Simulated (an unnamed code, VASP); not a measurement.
## I: VASP beside the unnamed code

The input INCAR:

```
ALGO = Normal
EDIFF = 1E-6
ENCUT = 520
GGA = PS
GGA_COMPAT = False
ISIF = 2
ISMEAR = -1
LASPH = True
LCHARG = False
LORBIT = 11
LORBMOM = True
LREAL = False
LSORBIT = True
LWAVE = False
MAGMOM = 0 0 0
NBANDS = 18
NELM = 150
PREC = Accurate
SIGMA = 0.05
```

KPOINTS

```
k-points
0
Gamma
  9 9 9
```

Contents of POSCAR:

```
I
1.0
    0.0000000000      2.4119965442      3.9865231326
    2.2352415877      0.0000000000      3.9865231326
    2.2352415877      2.4119965442      0.0000000000
I
1
Direct
    0.0000000000      0.0000000000      0.0000000000
```

The input input.yaml:

```yaml
crystal:
  lattice:
    - [0.0, 2.4119965442, 3.9865231326]
    - [2.2352415877, 0.0, 3.9865231326]
    - [2.2352415877, 2.4119965442, 0.0]
  atoms:
    - { symbol: I, position: [0.0, 0.0, 0.0] }
hamiltonian:
  xc: pbesol
  pseudopotentials: { kind: paw_fr }
magnetization:
  noncollinear: true
  spin_orbit: true
kpoints:
  mp_grid: { grid: [9, 9, 9] }
scf:
  occupations: { method: fermi_dirac, width: 0.05 }
output:
  forces: true
  stress: true
  eigenvalues: true
  write_density: true
  write_potential: true
  elf: true
  volumetric_format: npy
```

Alike in both runs: task single point; functional PBEsol; k mesh 9 × 9 × 9; occupations fermi-dirac, width 0.05 eV; non-collinear spin, spin-orbit coupling.

|  | VASP | unnamed code |
| --- | --- | --- |
| version | VASP 6.6.1 | unnamed code |
| potentials or method | VASP PAW PBE potentials, release 64 (I) | unnamed-code PAW |
| plane-wave cutoff (eV) | 520 | 420 |
| valence electrons in the cell | 7 | 17 |

VASP gave:

- pressure (GPa): -2.1
- traceless stress, the component that is largest in VASP (GPa): 1.55

**Question.** Estimate the unnamed code's values.

**Answer.** Pressure (GPa): -2.0; traceless stress, the component that is largest in VASP (GPa): 1.50.

VASP's potentials were made for PBE, not for PBEsol. VASP's potentials hold 7 valence electrons a cell and the unnamed code's 17, so a difference there can come from the potentials and not from the codes.

Cost of the runs:

|  | VASP | unnamed code |
| --- | --- | --- |
| wall time | not given | 12 s |
| run on | 1 core | 2 threads |
| processor | Intel Xeon 8259CL | AMD EPYC 7B13 (Zen 3) |
| launch command | `mpirun -np 1 vasp_ncl > vasp.out` | `dft run input.yaml --threads 2 --pin off --max-ram 5120MiB --backend cpu --events-out ev --progress --plain --runs-dir out` |

Each run was timed once on a host shared with other jobs, which can slow it. A time includes anything else that the run computed. The unnamed code was a development build.
